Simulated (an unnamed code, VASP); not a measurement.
# Two plane-wave programs on SiSe

INCAR

```
SYSTEM = SiSe
PREC     = Accurate       ! precision mode
ENCUT    = 600            ! plane-wave cutoff, eV
EDIFF    = 1E-7           ! SCF threshold, eV
ISMEAR   = 0              ! smearing method
SIGMA    = 0.1            ! smearing width, eV
LREAL    = .False.        ! projectors in reciprocal space
LASPH    = .True.         ! aspherical terms in the spheres
NELM     = 100            ! most SCF steps
ALGO     = Normal         ! electronic algorithm
ISIF     = 3              ! what is computed and relaxed
LWAVE    = .False.        ! write WAVECAR
LCHARG   = .False.        ! write CHGCAR
GGA      = PE             ! functional
IBRION   = 2              ! ionic algorithm
NSW      = 90             ! ionic steps
EDIFFG   = -0.04          ! ionic threshold
```

Contents of KPOINTS:

```
Automatic mesh
0
Gamma
  6 6 6
  0 0 0
```

Contents of POSCAR:

```
SiSe
1.0
    0.0000000000      2.8400277228      2.8400277228
    2.8400277228      0.0000000000      2.8400277228
    2.8400277228      2.8400277228      0.0000000000
Si Se
1 1
Direct
    0.0000000000      0.0000000000      0.0000000000
    0.7500000000      0.7500000000      0.7500000000
```

Input for the unnamed code:

```yaml
crystal:
  lattice:
    - [0.0, 2.8400277228, 2.8400277228]
    - [2.8400277228, 0.0, 2.8400277228]
    - [2.8400277228, 2.8400277228, 0.0]
  atoms:
    - { symbol: Si, position: [0.0, 0.0, 0.0] }
    - { symbol: Se, position: [0.75, 0.75, 0.75] }
basis:
  ecutwfc: 420
kpoints:
  mp_grid: { grid: [6, 6, 6] }
hamiltonian:
  xc: pbe
scf:
  occupations: { method: gaussian, width: 0.1 }
  lower_state_search: "off"
output:
  forces: true
  stress: true
  eigenvalues: true
relax:
  adjacent_minimum: "off"
  f_tol: 0.04
  max_steps: 70
  cell: { stress_tol: 0.4 }
```

Alike in both runs: task relaxation of cell and atoms; functional PBE; k mesh 6 × 6 × 6; occupations gaussian, width 0.1 eV; no spin polarisation.

|  | VASP | unnamed code |
| --- | --- | --- |
| version | VASP 6.6.1 | unnamed code |
| potentials or method | VASP PAW PBE potentials, release 64 (Si, Se), cutoff 600 eV | scalar-relativistic, plane waves, PAW |
| valence electrons in the cell | 10 | 20 |

The unnamed code gave:

* gap on the k mesh at the Fermi level, each at its own relaxed structure (eV): none
* relaxed volume (Å³/atom): 29.04
* relaxed cell length with the largest relative difference (Å): 4.347

Problem. What did VASP give for the same quantities?

Solution. gap on the k mesh at the Fermi level, each at its own relaxed structure (eV): none; relaxed volume (Å³/atom): 29.26; relaxed cell length with the largest relative difference (Å): 4.358.

A gap of «none» marks a metal or a gap that the smearing closes. VASP's potentials hold 10 valence electrons a cell and the unnamed code's 20, so a difference there can come from the potentials and not from the codes.

Noted on VASP's run: the volume moved by over 15 %.

Cost of the runs:

|  | unnamed code | VASP |
| --- | --- | --- |
| wall time | 4.5 s | not given |
| run on | 1 thread | 1 core |
| processor | Intel Xeon 6975P-C (Granite Rapids) | Intel Xeon Platinum 8559C (Emerald Rapids) |
| launch command | `dft run input.yaml --threads 1 --pin off --max-ram 2560MiB --backend cpu --events-out ev --progress --plain --runs-dir out` | `mpirun -np 1 vasp_std > vasp.out` |

Each run was timed once on a host shared with other jobs, which can slow it. The unnamed code's time covers its whole relaxation, of 5 steps. The unnamed code was a development build. These times show the scale of the cost.
